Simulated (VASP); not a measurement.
# Hf5S3 (I4/mmm) in VASP: single point with PBE

Aim: the single point of Hf5S3 with PBE.

Program: VASP 6.6.1. These are calculated values, not measurements. Logs are shortened: lines on timing, memory, paths and dates and some standing lists are left out, and cuts for length are marked.

## 1. The cell of the first run

It takes space group I4/mmm (No. 139, tetragonal). Conventional cell: a = 6.518 Å, b = 6.518 Å, c = 6.797 Å, α = 90.00°, β = 90.00°, γ = 90.00°. Within 3.8 Å of Hf (site symmetry 2/m) lie 8 Hf at 2.86 to 3.40 Å and 6 S at 2.86 Å. Within 3.8 Å of Hf (site symmetry 4/mmm) lie 8 Hf at 2.86 Å and 6 S at 3.26 to 3.40 Å. Within 3.8 Å of S (site symmetry mmm) lie 10 Hf at 2.86 to 3.26 Å and 4 S at 3.26 to 3.40 Å. Within 3.8 Å of S (site symmetry 4/mmm) lie 10 Hf at 2.86 to 3.40 Å and 4 S at 3.26 Å.

The cell was generated, and may not be a known phase.

## 2. Single point, PBE

File INCAR:

```
SYSTEM = Hf5S3
  PREC = Accurate
  ENCUT = 500
  EDIFF = 1E-6
  ISMEAR = 0
  SIGMA = 0.2
  LREAL = .False.
  LASPH = .True.
  NELM = 120
  ALGO = Normal
  ISIF = 2
  LWAVE = .False.
  LCHARG = .True.
  GGA = PE
  LELF = .True.
  LVHAR = .True.
  NBANDS = 44
  GGA_COMPAT = .False.
```

File KPOINTS:

```
regular mesh
0
Gamma
  3 3 3
  0 0 0
```

File POSCAR:

```
Hf5S3
1.0
   -3.2591086566      3.2591086566      3.3983094491
    3.2591086566     -3.2591086566      3.3983094491
    3.2591086566      3.2591086566     -3.3983094491
Hf S
5 3
Direct
    0.5000000000      0.5000000000      0.5000000000
    0.0000000000      0.0000000000      0.5000000000
    0.5000000000      0.0000000000      0.0000000000
    0.0000000000      0.5000000000      0.0000000000
    0.0000000000      0.0000000000      0.0000000000
    0.5000000000      0.0000000000      0.5000000000
    0.0000000000      0.5000000000      0.5000000000
    0.5000000000      0.5000000000      0.0000000000
```

Potentials or basis: VASP PAW PBE potentials, release 64 (Hf_pv, S).

The run is started by

```bash
> cat potpaw_PBE.64/Hf_pv/POTCAR potpaw_PBE.64/S/POTCAR > POTCAR
> mpirun -np 1 vasp_std > vasp.out
```

OUTCAR:

```text
SYSTEM = Hf5S3
   PREC = Accurate
   ENCUT = 500
   EDIFF = 1E-6
   ISMEAR = 0
   LREAL = .False.
   LASPH = .True.
   NELM = 120
   ISIF = 2
   GGA = PE

 ion  position               nearest neighbor table
   1  0.500  0.500  0.500-   5 2.86   6 2.86   7 2.86   8 2.86   8 2.86   6 2.86   7 2.86   5 2.86
                             3 3.26   3 3.26   4 3.26   4 3.26   2 3.40   2 3.40
   2  0.000  0.000  0.500-   5 2.86   6 2.86   7 2.86   8 2.86   5 2.86   7 2.86   6 2.86   8 2.86
                             4 3.26   3 3.26   3 3.26   4 3.26   1 3.40   1 3.40
   3  0.500  0.000  0.000-   5 2.86   6 2.86   7 2.86   8 2.86   6 2.86   8 2.86   5 2.86   7 2.86
                             1 3.26   1 3.26   2 3.26   2 3.26   4 3.40   4 3.40
   4  0.000  0.500  0.000-   5 2.86   6 2.86   7 2.86   8 2.86   7 2.86   5 2.86   8 2.86   6 2.86
                             2 3.26   1 3.26   1 3.26   2 3.26   3 3.40   3 3.40
   5  0.000  0.000  0.000-   1 2.86   2 2.86   3 2.86   4 2.86   2 2.86   4 2.86   3 2.86   1 2.86
                             7 3.26   6 3.26   6 3.26   7 3.26
   6  0.500  0.000  0.500-   1 2.86   2 2.86   3 2.86   4 2.86   3 2.86   1 2.86   2 2.86   4 2.86
                             5 3.26   5 3.26
   7  0.000  0.500  0.500-   1 2.86   2 2.86   3 2.86   4 2.86   4 2.86   2 2.86   1 2.86   3 2.86
                             5 3.26   5 3.26
   8  0.500  0.500  0.000-   1 2.86   2 2.86   3 2.86   4 2.86   1 2.86   3 2.86   4 2.86   2 2.86

  LATTYP: Found a body centered tetragonal cell.
 ALAT       =     6.5182173132
 C/A-ratio  =     1.0427113077

  Lattice vectors:

 A1 = (  -3.2591086566,   3.2591086566,   3.3983094491)
 A2 = (   3.2591086566,  -3.2591086566,   3.3983094491)
 A3 = (   3.2591086566,   3.2591086566,  -3.3983094491)

Analysis of symmetry for initial positions (statically):
=====================================================================
 Subroutine PRICEL returns:
 Original cell was already a primitive cell.

 Routine SETGRP: Setting up the symmetry group for a
 body centered tetragonal supercell.

 Subroutine GETGRP returns: Found 16 space group operations
 (whereof 16 operations were pure point group operations)
 out of a pool of 16 trial point group operations.

The static configuration has the point symmetry D_4h.

Analysis of symmetry for dynamics (positions and initial velocities):
=====================================================================
 Subroutine PRICEL returns:
 Original cell was already a primitive cell.

 Routine SETGRP: Setting up the symmetry group for a
 body centered tetragonal supercell.

 Subroutine GETGRP returns: Found 16 space group operations
 (whereof 16 operations were pure point group operations)
 out of a pool of 16 trial point group operations.

The dynamic configuration has the point symmetry D_4h.

 Subroutine INISYM returns: Found 16 space group operations
 (whereof 16 operations are pure point group operations),
 and found     1 'primitive' translations

----------------------------------------------------------------------------------------

                                     Primitive cell

  volume of cell :     144.3845

  direct lattice vectors                    reciprocal lattice vectors
    -3.259108657  3.259108657  3.398309449     0.000000000  0.153416180  0.147131981
     3.259108657 -3.259108657  3.398309449     0.153416180  0.000000000  0.147131981
     3.259108657  3.259108657 -3.398309449     0.153416180  0.153416180  0.000000000

  length of vectors
     5.726437425  5.726437425  5.726437425     0.212566093  0.212566093  0.216963242

  position of ions in fractional coordinates (direct lattice)
     0.500000000  0.500000000  0.500000000
     0.000000000  0.000000000  0.500000000
     0.500000000  0.000000000  0.000000000
     0.000000000  0.500000000  0.000000000
     0.000000000  0.000000000  0.000000000
     0.500000000  0.000000000  0.500000000
     0.000000000  0.500000000  0.500000000
     0.500000000  0.500000000  0.000000000

  ion indices of the primitive-cell ions
   primitive index   ion index
                 1           1
                 2           2
                 3           3
                 4           4
                 5           5
                 6           6
                 7           7
                 8           8

----------------------------------------------------------------------------------------

 KPOINTS: regular mesh

Automatic generation of k-mesh.
 Grid dimensions read from file:
 generate k-points for:    3    3    3

 Generating k-lattice:

  Cartesian coordinates                     Fractional coordinates (reciprocal lattice)
     0.000000000  0.051138727  0.049043994     0.333333333  0.000000000  0.000000000
     0.051138727  0.000000000  0.049043994     0.000000000  0.333333333  0.000000000
     0.051138727  0.051138727  0.000000000     0.000000000  0.000000000  0.333333333

  Length of vectors
     0.070855364  0.070855364  0.072321081

  Shift w.r.t. Gamma in fractional coordinates (k-lattice)
     0.000000000  0.000000000  0.000000000

 Subroutine IBZKPT returns following result:
 ===========================================

 Found      6 irreducible k-points:

 Following reciprocal coordinates:
            Coordinates               Weight
  0.000000  0.000000  0.000000      1.000000
  0.333333  0.000000 -0.000000      8.000000
  0.333333  0.333333 -0.000000      8.000000
 -0.333333  0.333333  0.000000      4.000000
 -0.333333  0.333333  0.333333      4.000000
 -0.333333 -0.333333  0.333333      2.000000
   k-points           NKPTS =      6   k-points in BZ     NKDIM =      6   number of bands    NBANDS=     44
   number of dos      NEDOS =    301   number of ions     NIONS =      8
   total plane-waves  NPLWV =  74088
   dimension x,y,z NGX =    42 NGY =   42 NGZ =   42
   dimension x,y,z NGXF=    84 NGYF=   84 NGZF=   84
   ions per type =               5   3
   NGX,Y,Z   is equivalent  to a cutoff of  12.19, 12.19, 12.19 a.u.
   NGXF,Y,Z  is equivalent  to a cutoff of  24.39, 24.39, 24.39 a.u.
 SYSTEM =  Hf5S3
   PREC   = accura    normal or accurate (medium, high low for compatibility)
   ISTART =      0    job   : 0-new  1-cont  2-samecut
   ICHARG =      2    charge: 1-file 2-atom 10-const
   ISPIN  =      1    spin polarized calculation?
   LNONCOLLINEAR =      F non collinear calculations
   LSORBIT =      F    spin-orbit coupling
   LASPH  =      T    aspherical Exc in radial PAW
   ENCUT  =  500.0 eV  36.75 Ry    6.06 a.u.  10.44 10.44 10.44*2*pi/ulx,y,z
   NELM   =    120;   NELMIN=  2; NELMDL= -5     # of ELM steps
   EDIFF  = 0.1E-05   stopping-criterion for ELM
   LREAL  =      F    real-space projection
   EDIFFG = 0.1E-04   stopping-criterion for IOM
   NSW    =      0    number of steps for IOM
   IBRION =     -1    ionic relax: 0-MD 1-quasi-New 2-CG
   NFREE  =      0    steps in history (QN), initial steepest desc. (CG)
   ISIF   =      2    stress and relaxation
   ISYM   =      2    0-nonsym 1-usesym 2-fastsym
   POTIM  = 0.5000    time-step for ionic-motion
   TEBEG  =    0.0;   TEEND  =   0.0 temperature during run
   PSTRESS=    0.0 pullay stress
   NELECT =      68.0000    total number of electrons
   NUPDOWN=      -1.0000    fix difference up-down
   EMIN   =  10.00;   EMAX   =-10.00  energy-range for DOS
   EFERMI =   0.00;   METHOD = LEGACY
   ISMEAR =     0;   SIGMA  =   0.20  broadening in eV -4-tet -1-fermi 0-gaus
   EFERMI_NEDOS =   21; number of points for ismear=-14 and -15
   IALGO  =     38    algorithm
   IMIX   =      4    mixing-type and parameters
     AMIX     =   0.40;   BMIX     =  1.00
     AMIX_MAG =   1.60;   BMIX_MAG =  1.00
  volume/ion in A,a.u.               =      18.05       121.79
  Fermi-wavevector in a.u.,A,eV,Ry     =   1.273711  2.406965 22.073276  1.622340
  Thomas-Fermi vector in A             =   2.406519
   LORBIT       =      0    0 simple, 1 ext, 2 COOP (PROOUT), +10 PAW based schemes
   GGA     = PE    functional components
   LHFCALC =     F    Hartree Fock is set to
   AEXX    =    0.0000 exact exchange contribution
   IVDW    =     0    specifies the selected vdW correction
   LEPSILON=     F    determine dielectric tensor
   LRPA    =     F    only Hartree local field effects (RPA)
 non-spin polarized calculation
 Gauss-broadening in eV      SIGMA  =   0.20
  energy-cutoff  :      500.00
  volume of cell :      144.38
 maximum number of plane-waves:      3689
 NGX is ok and might be reduce to    42

 number of electron      67.9999994 magnetization

 Free energy of the ion-electron system (eV)
  ---------------------------------------------------
  ext. energy  EPLUGINS =         0.00000000
  ---------------------------------------------------
  free energy    TOTEN  =       -66.12963220 eV

  energy without entropy =      -65.98123363  energy(sigma->0) =      -66.05543291

 E-fermi :   7.3963     XC(G=0): -11.6462

 val. band max:        7.3767707972   @ k =   0.3333   0.0000  -0.0000
 cond. band min:       7.4591179134   @ k =   0.3333   0.0000  -0.0000
 fundamental gap:      0.0823471162
 Fermi energy:         7.3963490643

 k-point     1 :       0.0000    0.0000    0.0000
  band No.  band energies     occupation
      1     -24.0273      2.00000
      2     -24.0235      2.00000
      3     -24.0132      2.00000
      4     -24.0132      2.00000
      5     -24.0059      2.00000
      6     -24.0059      2.00000
[... 36 lines left out ...]
     43       9.9686      0.00000
     44       9.9686      0.00000

 k-point     2 :       0.3333    0.0000   -0.0000
  band No.  band energies     occupation
      1     -24.0195      2.00000
      2     -23.9964      2.00000
      3     -23.9464      2.00000
      4     -23.9309      2.00000
      5     -23.9258      2.00000
      6     -23.8843      2.00000
[... 180 lines left out ...]
 k-point     6 :      -0.3333   -0.3333    0.3333
  band No.  band energies     occupation
      1     -24.0568      2.00000
      2     -24.0267      2.00000
      3     -23.9477      2.00000
      4     -23.9477      2.00000
      5     -23.8575      2.00000
      6     -23.7922      2.00000
[... 36 lines left out ...]
     43      10.7481      0.00000
     44      10.7508      0.00000

------------------------ aborting loop because EDIFF is reached ----------------------------------------

  FORCE on cell =-STRESS in cart. coord.  units (eV):
  Direction    XX          YY          ZZ          XY          YZ          ZX
  --------------------------------------------------------------------------------------
  -------------------------------------------------------------------------------------
  Total       -0.4795939     -0.4795939     -0.7180653      0.0000000     -0.0000000      0.0000000
  in kB       -5.3218619     -5.3218619     -7.9680844      0.0000000     -0.0000000      0.0000000
  external PRESSURE =      -6.2039360 kB  Pullay stress =       0.0000000 kB

 VOLUME and BASIS-vectors are now :
 -----------------------------------------------------------------------------
  energy-cutoff  :      500.00
  volume of cell :      144.38
      direct lattice vectors                 reciprocal lattice vectors
    -3.259108657  3.259108657  3.398309449     0.000000000  0.153416180  0.147131981
     3.259108657 -3.259108657  3.398309449     0.153416180  0.000000000  0.147131981
     3.259108657  3.259108657 -3.398309449     0.153416180  0.153416180  0.000000000

 POSITION                                       TOTAL-FORCE (eV/Angst)
 -----------------------------------------------------------------------------------
      1.62955      1.62955      1.69915         0.000000      0.000000     -0.000000
      1.62955      1.62955     -1.69915         0.000000     -0.000000     -0.000000
     -1.62955      1.62955      1.69915         0.000000     -0.000000      0.000000
      1.62955     -1.62955      1.69915        -0.000000     -0.000000     -0.000000
      0.00000      0.00000      0.00000         0.000000     -0.000000     -0.000000
      0.00000      3.25911      0.00000         0.000000     -0.000000      0.000000
      3.25911      0.00000      0.00000         0.000000     -0.000000     -0.000000
      0.00000      0.00000      3.39831        -0.000000      0.000000     -0.000000
 -----------------------------------------------------------------------------------
    total drift:                               -0.000000     -0.000000      0.000000

  FREE ENERGIE OF THE ION-ELECTRON SYSTEM (eV)
  ---------------------------------------------------
  free  energy   TOTEN  =       -66.1296321954 eV

  energy  without entropy=      -65.9812336340  energy(sigma->0) =      -66.05543291
```

It took 1.7 min on 1 thread of Intel Xeon 8259CL, shared host; peak memory 0.26 GiB.

Results:

- Free energy: -66.1296 eV
- Pressure: -0.6 GPa
- Band gap on the k mesh: zero (bands 34 and 35 overlap by 0.48 eV)

Stress tensor (GPa, compression positive):
```
-0.53  0.00  0.00
 0.00 -0.53  0.00
 0.00  0.00 -0.80
```

Caveat: the k points lie up to 0.45 Å⁻¹ apart; spin-orbit coupling is left out, which moves the levels of the heavy elements.

The gap in the log of VASP goes by the Fermi energy; the results here count the filled bands.